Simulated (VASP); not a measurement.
# CdSiSb2 (P-4m2) in VASP: single point with r2SCAN

Aim: the single point of CdSiSb2 with r2SCAN.

Everything below comes from runs of VASP 6.6.1. Logs are shortened: lines on timing, memory, paths and dates and some standing lists are left out, and cuts for length are marked.

### Step 1. The cell of the first run

It takes space group P-4m2 (No. 115, tetragonal). The conventional cell has a = 4.346 Å, b = 4.346 Å, c = 6.462 Å, α = 90.00°, β = 90.00°, γ = 90.00°. Cd (site symmetry -4m2) has 4 Sb at 2.78 Å within 3.7 Å. Within 3.5 Å of Sb (site symmetry 2mm) lie 2 Si at 2.64 Å and 2 Cd at 2.78 Å. Within 3.5 Å of Si (site symmetry -4m2) lie 4 Sb at 2.64 Å.

### Step 2. Single point, r2SCAN

Contents of POSCAR:

```
CdSiSb2
1.0
    4.3462136376      0.0000000000      0.0000000000
    0.0000000000      4.3462136376      0.0000000000
    0.0000000000      0.0000000000      6.4620353499
Cd Sb Si
1 2 1
Direct
    0.0000000000      0.0000000000      0.0000000000
    0.0000000000      0.5000000000      0.2671719476
    0.5000000000      0.0000000000      0.7328280524
    0.5000000000      0.5000000000      0.5000000000
```

Contents of INCAR.step1:

```
PREC = Accurate
ENCUT = 550
ISMEAR = -1
SIGMA = 0.02
LREAL = False
LASPH = True
NELM = 120
NBANDS = 21
GGA = PE
ALGO = Normal
EDIFF = 1E-5
LWAVE = True
LCHARG = False
GGA_COMPAT = False
```

Contents of INCAR.step2:

```
PREC = Accurate
ENCUT = 550
EDIFF = 1E-6
ISMEAR = -1
SIGMA = 0.02
LREAL = False
LASPH = True
NELM = 120
ALGO = Normal
ISIF = 2
LWAVE = False
LCHARG = False
METAGGA = R2SCAN
LMIXTAU = True
NBANDS = 21
ISTART = 1
GGA_COMPAT = False
```

Contents of KPOINTS:

```
regular mesh
0
Gamma
  4 4 4
```

Potentials or basis: VASP PAW PBE potentials, release 64 (Cd, Sb, Si).

On the command line:

```sh
$ cat potpaw_PBE.64/Cd/POTCAR potpaw_PBE.64/Sb/POTCAR potpaw_PBE.64/Si/POTCAR > POTCAR
$ cp INCAR.step1 INCAR
$ mpirun -np 1 vasp_std > vasp.out
$ cp INCAR.step2 INCAR
$ mpirun -np 1 vasp_std > vasp.out
```

OUTCAR:

```text
PREC = Accurate
   ENCUT = 550
   EDIFF = 1E-6
   ISMEAR = -1
   LREAL = False
   LASPH = True
   NELM = 120
   ISIF = 2
   METAGGA = R2SCAN
   ISTART = 1

 ion  position               nearest neighbor table
   1  0.000  0.000  0.000-   2 2.78   3 2.78   2 2.78   3 2.78
   2  0.000  0.500  0.267-   4 2.64   4 2.64   1 2.78   1 2.78
   3  0.500  0.000  0.733-   4 2.64   4 2.64   1 2.78   1 2.78
   4  0.500  0.500  0.500-   2 2.64   3 2.64   3 2.64   2 2.64

  LATTYP: Found a simple tetragonal cell.
 ALAT       =     4.3462136376
 C/A-ratio  =     1.4868195374

  Lattice vectors:

 A1 = (   4.3462136376,   0.0000000000,   0.0000000000)
 A2 = (   0.0000000000,   4.3462136376,   0.0000000000)
 A3 = (   0.0000000000,   0.0000000000,   6.4620353499)

Analysis of symmetry for initial positions (statically):
=====================================================================
 Subroutine PRICEL returns:
 Original cell was already a primitive cell.

 Routine SETGRP: Setting up the symmetry group for a
 simple tetragonal supercell.

 Subroutine GETGRP returns: Found  8 space group operations
 (whereof  8 operations were pure point group operations)
 out of a pool of 16 trial point group operations.

The static configuration has the point symmetry D_2d.

Analysis of symmetry for dynamics (positions and initial velocities):
=====================================================================
 Subroutine PRICEL returns:
 Original cell was already a primitive cell.

 Routine SETGRP: Setting up the symmetry group for a
 simple tetragonal supercell.

 Subroutine GETGRP returns: Found  8 space group operations
 (whereof  8 operations were pure point group operations)
 out of a pool of 16 trial point group operations.

The dynamic configuration has the point symmetry D_2d.

 Subroutine INISYM returns: Found  8 space group operations
 (whereof  8 operations are pure point group operations),
 and found     1 'primitive' translations

----------------------------------------------------------------------------------------

                                     Primitive cell

  volume of cell :     122.0651

  direct lattice vectors                    reciprocal lattice vectors
     4.346213638  0.000000000  0.000000000     0.230085330  0.000000000  0.000000000
     0.000000000  4.346213638  0.000000000     0.000000000  0.230085330  0.000000000
     0.000000000  0.000000000  6.462035350     0.000000000  0.000000000  0.154750005

  length of vectors
     4.346213638  4.346213638  6.462035350     0.230085330  0.230085330  0.154750005

  position of ions in fractional coordinates (direct lattice)
     0.000000000  0.000000000  0.000000000
     0.000000000  0.500000000  0.267171948
     0.500000000  0.000000000  0.732828052
     0.500000000  0.500000000  0.500000000

  ion indices of the primitive-cell ions
   primitive index   ion index
                 1           1
                 2           2
                 3           3
                 4           4

----------------------------------------------------------------------------------------

 KPOINTS: regular mesh

Automatic generation of k-mesh.
 Grid dimensions read from file:
 generate k-points for:    4    4    4

 Generating k-lattice:

  Cartesian coordinates                     Fractional coordinates (reciprocal lattice)
     0.057521333  0.000000000  0.000000000     0.250000000  0.000000000  0.000000000
     0.000000000  0.057521333  0.000000000     0.000000000  0.250000000  0.000000000
     0.000000000  0.000000000  0.038687501     0.000000000  0.000000000  0.250000000

  Length of vectors
     0.057521333  0.057521333  0.038687501

  Shift w.r.t. Gamma in fractional coordinates (k-lattice)
     0.000000000  0.000000000  0.000000000

 Subroutine IBZKPT returns following result:
 ===========================================

 Found     18 irreducible k-points:

 Following reciprocal coordinates:
            Coordinates               Weight
  0.000000  0.000000  0.000000      1.000000
  0.250000  0.000000  0.000000      4.000000
  0.500000  0.000000  0.000000      2.000000
  0.250000  0.250000  0.000000      4.000000
  0.500000  0.250000  0.000000      4.000000
  0.500000  0.500000  0.000000      1.000000
[... 10 lines left out ...]
  0.500000  0.250000  0.500000      4.000000
  0.500000  0.500000  0.500000      1.000000
   k-points           NKPTS =     18   k-points in BZ     NKDIM =     18   number of bands    NBANDS=     21
   number of dos      NEDOS =    301   number of ions     NIONS =      4
   total plane-waves  NPLWV =  64800
   dimension x,y,z NGX =    36 NGY =   36 NGZ =   50
   dimension x,y,z NGXF=    72 NGYF=   72 NGZF=  100
   ions per type =               1   2   1
   NGX,Y,Z   is equivalent  to a cutoff of  13.77, 13.77, 12.86 a.u.
   NGXF,Y,Z  is equivalent  to a cutoff of  27.54, 27.54, 25.73 a.u.
 SYSTEM =  unknown system
   PREC   = accura    normal or accurate (medium, high low for compatibility)
   ISTART =      1    job   : 0-new  1-cont  2-samecut
   ICHARG =      0    charge: 1-file 2-atom 10-const
   ISPIN  =      1    spin polarized calculation?
   LNONCOLLINEAR =      F non collinear calculations
   LSORBIT =      F    spin-orbit coupling
   LASPH  =      T    aspherical Exc in radial PAW
   ENCUT  =  550.0 eV  40.42 Ry    6.36 a.u.   8.31  8.31 12.36*2*pi/ulx,y,z
   NELM   =    120;   NELMIN=  2; NELMDL=  0     # of ELM steps
   EDIFF  = 0.1E-05   stopping-criterion for ELM
   LREAL  =      F    real-space projection
   EDIFFG = 0.1E-04   stopping-criterion for IOM
   NSW    =      0    number of steps for IOM
   IBRION =     -1    ionic relax: 0-MD 1-quasi-New 2-CG
   NFREE  =      0    steps in history (QN), initial steepest desc. (CG)
   ISIF   =      2    stress and relaxation
   ISYM   =      2    0-nonsym 1-usesym 2-fastsym
   POTIM  = 0.5000    time-step for ionic-motion
   TEBEG  =    0.0;   TEEND  =   0.0 temperature during run
   PSTRESS=    0.0 pullay stress
   NELECT =      26.0000    total number of electrons
   NUPDOWN=      -1.0000    fix difference up-down
   EMIN   =  10.00;   EMAX   =-10.00  energy-range for DOS
   EFERMI =   0.00;   METHOD = LEGACY
   ISMEAR =    -1;   SIGMA  =   0.02  broadening in eV -4-tet -1-fermi 0-gaus
   EFERMI_NEDOS =   21; number of points for ismear=-14 and -15
   IALGO  =     38    algorithm
   IMIX   =      4    mixing-type and parameters
     AMIX     =   0.40;   BMIX     =  1.00
     AMIX_MAG =   1.60;   BMIX_MAG =  1.00
  volume/ion in A,a.u.               =      30.52       205.93
  Fermi-wavevector in a.u.,A,eV,Ry     =   0.977692  1.847570 13.005563  0.955882
  Thomas-Fermi vector in A             =   2.108409
   LORBIT       =      0    0 simple, 1 ext, 2 COOP (PROOUT), +10 PAW based schemes
   METAGGA = R2SCAN    functional components
   LHFCALC =     F    Hartree Fock is set to
   AEXX    =    0.0000 exact exchange contribution
   IVDW    =     0    specifies the selected vdW correction
   LEPSILON=     F    determine dielectric tensor
   LRPA    =     F    only Hartree local field effects (RPA)
 non-spin polarized calculation
  energy-cutoff  :      550.00
  volume of cell :      122.07
 maximum number of plane-waves:      3601
 NGX is ok and might be reduce to    36

 number of electron      25.9999995 magnetization

 Free energy of the ion-electron system (eV)
  ---------------------------------------------------
  ext. energy  EPLUGINS =         0.00000000
  ---------------------------------------------------
  free energy    TOTEN  =       -79.83372515 eV

  energy without entropy =      -79.83229822  energy(sigma->0) =      -79.83301169

 E-fermi :   4.2672     XC(G=0):  -9.3093

 val. band max:        4.2453369279   @ k =   0.2500   0.0000   0.0000
 cond. band min:       4.3954139210   @ k =   0.0000   0.0000   0.0000
 fundamental gap:      0.1500769931
 Fermi energy:         4.2672144114

 k-point     1 :       0.0000    0.0000    0.0000
  band No.  band energies     occupation
      1      -7.8607      2.00000
      2      -5.9810      2.00000
      3      -4.9010      2.00000
      4      -4.9010      2.00000
      5      -4.7717      2.00000
      6      -4.7279      2.00000
[... 13 lines left out ...]
     20      10.5356      0.00000
     21      12.1208      0.00000

 k-point     2 :       0.2500    0.0000    0.0000
  band No.  band energies     occupation
      1      -7.4977      2.00000
      2      -5.9973      2.00000
      3      -4.9420      2.00000
      4      -4.8952      2.00000
      5      -4.7499      2.00000
      6      -4.7371      2.00000
[... 13 lines left out ...]
     20      10.6414      0.00000
     21      11.2381      0.00000

 k-point     3 :       0.5000    0.0000    0.0000
  band No.  band energies     occupation
      1      -6.9230      2.00000
      2      -6.1076      2.00000
      3      -4.9491      2.00000
      4      -4.8891      2.00000
      5      -4.8320      2.00000
      6      -4.7719      2.00000
[... 13 lines left out ...]
     20       9.6025      0.00000
     21      10.3090      0.00000
[... 313 lines left out ...]
 k-point    17 :       0.5000    0.2500    0.5000
  band No.  band energies     occupation
      1      -6.5543      2.00000
      2      -6.0200      2.00000
      3      -4.8521      2.00000
      4      -4.8082      2.00000
      5      -4.7458      2.00000
      6      -4.7012      2.00000
[... 13 lines left out ...]
     20      10.2748      0.00000
     21      10.9093      0.00000

 k-point    18 :       0.5000    0.5000    0.5000
  band No.  band energies     occupation
      1      -5.9899      2.00000
      2      -5.9899      2.00000
      3      -4.8427      2.00000
      4      -4.7939      2.00000
      5      -4.7255      2.00000
      6      -4.5026      2.00000
[... 13 lines left out ...]
     20       9.0184      0.00000
     21       9.4416      0.00000

------------------------ aborting loop because EDIFF is reached ----------------------------------------

  FORCE on cell =-STRESS in cart. coord.  units (eV):
  Direction    XX          YY          ZZ          XY          YZ          ZX
  --------------------------------------------------------------------------------------
  -------------------------------------------------------------------------------------
  Total        0.3706107      0.3706107     -0.0214840      0.0000000      0.0000000      0.0000000
  in kB        4.8644872      4.8644872     -0.2819901      0.0000000      0.0000000      0.0000000
  external PRESSURE =       3.1489948 kB  Pullay stress =       0.0000000 kB

 VOLUME and BASIS-vectors are now :
 -----------------------------------------------------------------------------
  energy-cutoff  :      550.00
  volume of cell :      122.07
      direct lattice vectors                 reciprocal lattice vectors
     4.346213638  0.000000000  0.000000000     0.230085330  0.000000000  0.000000000
     0.000000000  4.346213638  0.000000000     0.000000000  0.230085330  0.000000000
     0.000000000  0.000000000  6.462035350     0.000000000  0.000000000  0.154750005

 POSITION                                       TOTAL-FORCE (eV/Angst)
 -----------------------------------------------------------------------------------
      0.00000      0.00000      0.00000         0.000000     -0.000000      0.000000
      0.00000      2.17311      1.72647         0.000000      0.000000      0.013152
      2.17311      0.00000      4.73556        -0.000000      0.000000     -0.013152
      2.17311      2.17311      3.23102         0.000000      0.000000      0.000000
 -----------------------------------------------------------------------------------
    total drift:                                0.000000      0.000000      0.000000

  FREE ENERGIE OF THE ION-ELECTRON SYSTEM (eV)
  ---------------------------------------------------
  free  energy   TOTEN  =       -79.8337251488 eV

  energy  without entropy=      -79.8322982226  energy(sigma->0) =      -79.83301169
```

It took 2.6 min on 1 thread of Intel Xeon 8481C, shared host; peak memory 0.28 GiB.

Results:

| Property | Result |
| --- | --- |
| Free energy | -79.8337 eV |
| Pressure | 0.3 GPa |
| Largest force | 0.013 eV/Å |
| Band gap on the k mesh | zero (bands 13 and 14 overlap by 0.33 eV) |

Forces in eV/Å, atoms in the order of the input:
```
Cd   0.000  0.000  0.000
Sb   0.000  0.000  0.013
Sb   0.000  0.000 -0.013
Si   0.000  0.000  0.000
```

Caveat: the k points lie up to 0.36 Å⁻¹ apart; semilocal functionals underestimate gaps, and a narrow one can read as zero; the PAW data sets were made with another functional, which shifts forces and pressure a little; spin-orbit coupling is left out, which moves the levels of the heavy elements.

The gap in the log of VASP goes by the Fermi energy; the results here count the filled bands.